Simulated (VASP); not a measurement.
# DyC3 (Pmmn) in VASP: single point with PBE

Aim: the single point of DyC3 with PBE.

Program: VASP 6.6.1. These are calculated values, not measurements. Logs are shortened: lines on timing, memory, paths and dates and some standing lists are left out, and cuts for length are marked.

### Step 1. The cell of the first run

Symmetry: Pmmn, No. 59, orthorhombic system. Conventional cell: a = 3.596 Å, b = 4.967 Å, c = 5.306 Å, α = 90.00°, β = 90.00°, γ = 90.00°. Dy (site symmetry mm2) has 12 C at 2.49 to 2.82 Å within 3.3 Å. C (site symmetry mm2) has 4 C at 1.96 Å and 2 Dy at 2.49 Å within 2.6 Å. Within 1.8 Å of C (site symmetry m) lie 1 C at 1.34 Å.

The cell was generated, and may not be a known phase.

### Step 2. Single point, PBE

INCAR reads:

```
SYSTEM = DyC3
ALGO = Normal
EDIFF = 1E-6
ENCUT = 600
GGA = PE
GGA_COMPAT = .False.
ISIF = 2
ISMEAR = 0
LASPH = .True.
LCHARG = .False.
LMAXMIX = 6
LREAL = .False.
LWAVE = .False.
NBANDS = 42
NELM = 200
PREC = Accurate
SIGMA = 0.2
```

KPOINTS reads:

```
k-points
0
Gamma
  4 3 3
  0 0 0
```

POSCAR reads:

```
DyC3
1.0
    3.5964559615      0.0000000000      0.0000000000
    0.0000000000      4.9670319601      0.0000000000
    0.0000000000      0.0000000000      5.3062694262
Dy C
2 6
Direct
    0.0000000000      0.0000000000      0.7863167693
    0.5000000000      0.5000000000      0.2136832307
    0.5000000000      0.0000000000      0.1962480469
    0.0000000000      0.5000000000      0.8037519531
    0.0000000000      0.1350402976      0.2734494303
    0.0000000000      0.8649597024      0.2734494303
    0.5000000000      0.6350402976      0.7265505697
    0.5000000000      0.3649597024      0.7265505697
```

Potentials or basis: VASP PAW PBE potentials, release 64 (Dy, C).

Started as:

```sh
$ cat potpaw_PBE.64/Dy/POTCAR potpaw_PBE.64/C/POTCAR > POTCAR
$ mpirun -np 1 vasp_std > vasp.out
```

OUTCAR:

```text
SYSTEM = DyC3
   EDIFF = 1E-6
   ENCUT = 600
   GGA = PE
   ISIF = 2
   ISMEAR = 0
   LASPH = .True.
   LREAL = .False.
   NELM = 200
   PREC = Accurate

 ion  position               nearest neighbor table
   1  0.000  0.000  0.786-   4 2.49   4 2.49   8 2.57   7 2.57   7 2.57   8 2.57   6 2.67   5 2.67
                             6 2.80   5 2.80
   2  0.500  0.500  0.214-   3 2.49   3 2.49   6 2.57   5 2.57   5 2.57   6 2.57   8 2.67   7 2.67
                             7 2.80   8 2.80
   3  0.500  0.000  0.196-   5 1.96   6 1.96   5 1.96   6 1.96   2 2.49   2 2.49
   4  0.000  0.500  0.804-   7 1.96   8 1.96   7 1.96   8 1.96   1 2.49   1 2.49
   5  0.000  0.135  0.273-   6 1.34   3 1.96   3 1.96   2 2.57   2 2.57   1 2.67   1 2.80
   6  0.000  0.865  0.273-   5 1.34   3 1.96   3 1.96   2 2.57   2 2.57   1 2.67   1 2.80
   7  0.500  0.635  0.727-   8 1.34   4 1.96   4 1.96   1 2.57   1 2.57   2 2.67   2 2.80
   8  0.500  0.365  0.727-   7 1.34   4 1.96   4 1.96   1 2.57   1 2.57   2 2.67   2 2.80

  LATTYP: Found a simple orthorhombic cell.
 ALAT       =     3.5964559615
 B/A-ratio  =     1.3810907219
 C/A-ratio  =     1.4754162106

  Lattice vectors:

 A1 = (   3.5964559615,   0.0000000000,   0.0000000000)
 A2 = (   0.0000000000,   4.9670319601,   0.0000000000)
 A3 = (   0.0000000000,   0.0000000000,   5.3062694262)

Analysis of symmetry for initial positions (statically):
=====================================================================
 Subroutine PRICEL returns:
 Original cell was already a primitive cell.

 Routine SETGRP: Setting up the symmetry group for a
 simple orthorhombic supercell.

 Subroutine GETGRP returns: Found  8 space group operations
 (whereof  4 operations were pure point group operations)
 out of a pool of  8 trial point group operations.

The static configuration has the point symmetry C_2v.
 The point group associated with its full space group is D_2h.

Analysis of symmetry for dynamics (positions and initial velocities):
=====================================================================
 Subroutine PRICEL returns:
 Original cell was already a primitive cell.

 Routine SETGRP: Setting up the symmetry group for a
 simple orthorhombic supercell.

 Subroutine GETGRP returns: Found  8 space group operations
 (whereof  4 operations were pure point group operations)
 out of a pool of  8 trial point group operations.

The dynamic configuration has the point symmetry C_2v.
 The point group associated with its full space group is D_2h.

 Subroutine INISYM returns: Found  8 space group operations
 (whereof  4 operations are pure point group operations),
 and found     1 'primitive' translations

----------------------------------------------------------------------------------------

                                     Primitive cell

  volume of cell :      94.7897

  direct lattice vectors                    reciprocal lattice vectors
     3.596455961  0.000000000  0.000000000     0.278051507  0.000000000  0.000000000
     0.000000000  4.967031960  0.000000000     0.000000000  0.201327474  0.000000000
     0.000000000  0.000000000  5.306269426     0.000000000  0.000000000  0.188456318

  length of vectors
     3.596455961  4.967031960  5.306269426     0.278051507  0.201327474  0.188456318

  position of ions in fractional coordinates (direct lattice)
     0.000000000  0.000000000  0.786316769
     0.500000000  0.500000000  0.213683231
     0.500000000  0.000000000  0.196248047
     0.000000000  0.500000000  0.803751953
     0.000000000  0.135040298  0.273449430
     0.000000000  0.864959702  0.273449430
     0.500000000  0.635040298  0.726550570
     0.500000000  0.364959702  0.726550570

  ion indices of the primitive-cell ions
   primitive index   ion index
                 1           1
                 2           2
                 3           3
                 4           4
                 5           5
                 6           6
                 7           7
                 8           8

----------------------------------------------------------------------------------------

 KPOINTS: k-points

Automatic generation of k-mesh.
 Grid dimensions read from file:
 generate k-points for:    4    3    3

 Generating k-lattice:

  Cartesian coordinates                     Fractional coordinates (reciprocal lattice)
     0.069512877  0.000000000  0.000000000     0.250000000  0.000000000  0.000000000
     0.000000000  0.067109158  0.000000000     0.000000000  0.333333333  0.000000000
     0.000000000  0.000000000  0.062818773     0.000000000  0.000000000  0.333333333

  Length of vectors
     0.069512877  0.067109158  0.062818773

  Shift w.r.t. Gamma in fractional coordinates (k-lattice)
     0.000000000  0.000000000  0.000000000

 Subroutine IBZKPT returns following result:
 ===========================================

 Found     12 irreducible k-points:

 Following reciprocal coordinates:
            Coordinates               Weight
  0.000000  0.000000  0.000000      1.000000
  0.250000  0.000000  0.000000      2.000000
  0.500000  0.000000  0.000000      1.000000
  0.000000  0.333333  0.000000      2.000000
  0.250000  0.333333  0.000000      4.000000
  0.500000  0.333333  0.000000      2.000000
  0.000000  0.000000  0.333333      2.000000
  0.250000  0.000000  0.333333      4.000000
  0.500000  0.000000  0.333333      2.000000
  0.000000  0.333333  0.333333      4.000000
  0.250000  0.333333  0.333333      8.000000
  0.500000  0.333333  0.333333      4.000000
   k-points           NKPTS =     12   k-points in BZ     NKDIM =     12   number of bands    NBANDS=     42
   number of dos      NEDOS =    301   number of ions     NIONS =      8
   total plane-waves  NPLWV =  50400
   dimension x,y,z NGX =    30 NGY =   40 NGZ =   42
   dimension x,y,z NGXF=    60 NGYF=   80 NGZF=   84
   ions per type =               2   6
   NGX,Y,Z   is equivalent  to a cutoff of  13.87, 13.39, 13.16 a.u.
   NGXF,Y,Z  is equivalent  to a cutoff of  27.73, 26.78, 26.32 a.u.
 SYSTEM =  DyC3
   PREC   = accura    normal or accurate (medium, high low for compatibility)
   ISTART =      0    job   : 0-new  1-cont  2-samecut
   ICHARG =      2    charge: 1-file 2-atom 10-const
   ISPIN  =      1    spin polarized calculation?
   LNONCOLLINEAR =      F non collinear calculations
   LSORBIT =      F    spin-orbit coupling
   LASPH  =      T    aspherical Exc in radial PAW
   ENCUT  =  600.0 eV  44.10 Ry    6.64 a.u.   7.18  9.92 10.60*2*pi/ulx,y,z
   NELM   =    200;   NELMIN=  2; NELMDL= -5     # of ELM steps
   EDIFF  = 0.1E-05   stopping-criterion for ELM
   LREAL  =      F    real-space projection
   EDIFFG = 0.1E-04   stopping-criterion for IOM
   NSW    =      0    number of steps for IOM
   IBRION =     -1    ionic relax: 0-MD 1-quasi-New 2-CG
   NFREE  =      0    steps in history (QN), initial steepest desc. (CG)
   ISIF   =      2    stress and relaxation
   ISYM   =      2    0-nonsym 1-usesym 2-fastsym
   POTIM  = 0.5000    time-step for ionic-motion
   TEBEG  =    0.0;   TEEND  =   0.0 temperature during run
   PSTRESS=    0.0 pullay stress
   NELECT =      64.0000    total number of electrons
   NUPDOWN=      -1.0000    fix difference up-down
   EMIN   =  10.00;   EMAX   =-10.00  energy-range for DOS
   EFERMI =   0.00;   METHOD = LEGACY
   ISMEAR =     0;   SIGMA  =   0.20  broadening in eV -4-tet -1-fermi 0-gaus
   EFERMI_NEDOS =   21; number of points for ismear=-14 and -15
   IALGO  =     38    algorithm
   IMIX   =      4    mixing-type and parameters
     AMIX     =   0.40;   BMIX     =  1.00
     AMIX_MAG =   1.60;   BMIX_MAG =  1.00
  volume/ion in A,a.u.               =      11.85        79.96
  Fermi-wavevector in a.u.,A,eV,Ry     =   1.436199  2.714022 28.064279  2.062666
  Thomas-Fermi vector in A             =   2.555413
   LORBIT       =      0    0 simple, 1 ext, 2 COOP (PROOUT), +10 PAW based schemes
   GGA     = PE    functional components
   LHFCALC =     F    Hartree Fock is set to
   AEXX    =    0.0000 exact exchange contribution
   IVDW    =     0    specifies the selected vdW correction
   LEPSILON=     F    determine dielectric tensor
   LRPA    =     F    only Hartree local field effects (RPA)
 non-spin polarized calculation
 Gauss-broadening in eV      SIGMA  =   0.20
  energy-cutoff  :      600.00
  volume of cell :       94.79
 maximum number of plane-waves:      3190
 NGX is ok and might be reduce to    30

 number of electron      63.9999991 magnetization

 Free energy of the ion-electron system (eV)
  ---------------------------------------------------
  ext. energy  EPLUGINS =         0.00000000
  ---------------------------------------------------
  free energy    TOTEN  =       -56.10551661 eV

  energy without entropy =      -55.21836347  energy(sigma->0) =      -55.66194004

 E-fermi :   4.2439     XC(G=0): -11.5703

 val. band max:        4.2361151711   @ k =   0.0000   0.3333   0.0000
 cond. band min:       4.2520195060   @ k =   0.2500   0.0000   0.3333
 fundamental gap:      0.0159043348
 Fermi energy:         4.2438680557

 k-point     1 :       0.0000    0.0000    0.0000
  band No.  band energies     occupation
      1     -40.2469      2.00000
      2     -40.2232      2.00000
      3     -16.6995      2.00000
      4     -16.6764      2.00000
      5     -16.4517      2.00000
      6     -16.4223      2.00000
[... 34 lines left out ...]
     41       7.1247      0.00000
     42       7.5062      0.00000

 k-point     2 :       0.2500    0.0000    0.0000
  band No.  band energies     occupation
      1     -40.2340      2.00000
      2     -40.2173      2.00000
      3     -16.6329      2.00000
      4     -16.6178      2.00000
      5     -16.5251      2.00000
      6     -16.4197      2.00000
[... 439 lines left out ...]
     41       8.3339      0.00000
     42       8.6155      0.00000

 k-point    12 :       0.5000    0.3333    0.3333
  band No.  band energies     occupation
      1     -40.2160      2.00000
      2     -40.2160      2.00000
      3     -16.7307      2.00000
      4     -16.7307      2.00000
      5     -16.5552      2.00000
      6     -16.5552      2.00000
[... 34 lines left out ...]
     41       8.0588      0.00000
     42       8.0588      0.00000

------------------------ aborting loop because EDIFF is reached ----------------------------------------

  FORCE on cell =-STRESS in cart. coord.  units (eV):
  Direction    XX          YY          ZZ          XY          YZ          ZX
  --------------------------------------------------------------------------------------
  -------------------------------------------------------------------------------------
  Total       -4.1727290     -2.4704572     -1.4858593      0.0000000      0.0000000      0.0000000
  in kB      -70.5293305    -41.7567720    -25.1146577      0.0000000      0.0000000      0.0000000
  external PRESSURE =     -45.8002534 kB  Pullay stress =       0.0000000 kB

 VOLUME and BASIS-vectors are now :
 -----------------------------------------------------------------------------
  energy-cutoff  :      600.00
  volume of cell :       94.79
      direct lattice vectors                 reciprocal lattice vectors
     3.596455961  0.000000000  0.000000000     0.278051507  0.000000000  0.000000000
     0.000000000  4.967031960  0.000000000     0.000000000  0.201327474  0.000000000
     0.000000000  0.000000000  5.306269426     0.000000000  0.000000000  0.188456318

 POSITION                                       TOTAL-FORCE (eV/Angst)
 -----------------------------------------------------------------------------------
      0.00000      0.00000      4.17241         0.000000      0.000000     -0.259699
      1.79823      2.48352      1.13386         0.000000      0.000000      0.259699
      1.79823      0.00000      1.04135         0.000000      0.000000     -0.152572
      0.00000      2.48352      4.26492         0.000000      0.000000      0.152572
      0.00000      0.67075      1.45100         0.000000      0.302314     -0.076766
      0.00000      4.29628      1.45100         0.000000     -0.302314     -0.076766
      1.79823      3.15427      3.85527        -0.000000      0.302314      0.076766
      1.79823      1.81277      3.85527         0.000000     -0.302314      0.076766
 -----------------------------------------------------------------------------------
    total drift:                                0.000000      0.000000      0.000000

  FREE ENERGIE OF THE ION-ELECTRON SYSTEM (eV)
  ---------------------------------------------------
  free  energy   TOTEN  =       -56.1055166102 eV

  energy  without entropy=      -55.2183634700  energy(sigma->0) =      -55.66194004
```

Wall time 10 min (1 thread of Intel Xeon (Emerald Rapids), shared host); peak memory 0.25 GiB.

Results:

* Free energy: -56.1055 eV
* Pressure: -4.6 GPa
* Largest force: 0.312 eV/Å
* Band gap on the k mesh: zero (bands 32 and 33 overlap by 0.04 eV)

Forces in eV/Å, atoms in the order of the input:
```
Dy   0.000  0.000 -0.260
Dy   0.000  0.000  0.260
C    0.000  0.000 -0.153
C    0.000  0.000  0.153
C    0.000  0.302 -0.077
C    0.000 -0.302 -0.077
C    0.000  0.302  0.077
C    0.000 -0.302  0.077
```

Levels at points of the mesh, in eV from the Fermi level:
```
           k point  band 32  band 33  band 34  band 35  band 36  band 37
(0.00, 0.00, 0.00)    -0.07    -0.06     0.05     0.08     0.28     1.08
(0.50, 0.00, 0.00)    -0.04     0.11     0.11     0.11     0.11     1.10
```

Caveat: the k points lie up to 0.44 Å⁻¹ apart; spin-orbit coupling is left out, which moves the levels of the heavy elements; semilocal functionals describe open f shells poorly, which spoils levels, moments and volumes. Spin polarisation is off, so any magnetic state and its effect on volume and gap are missing.
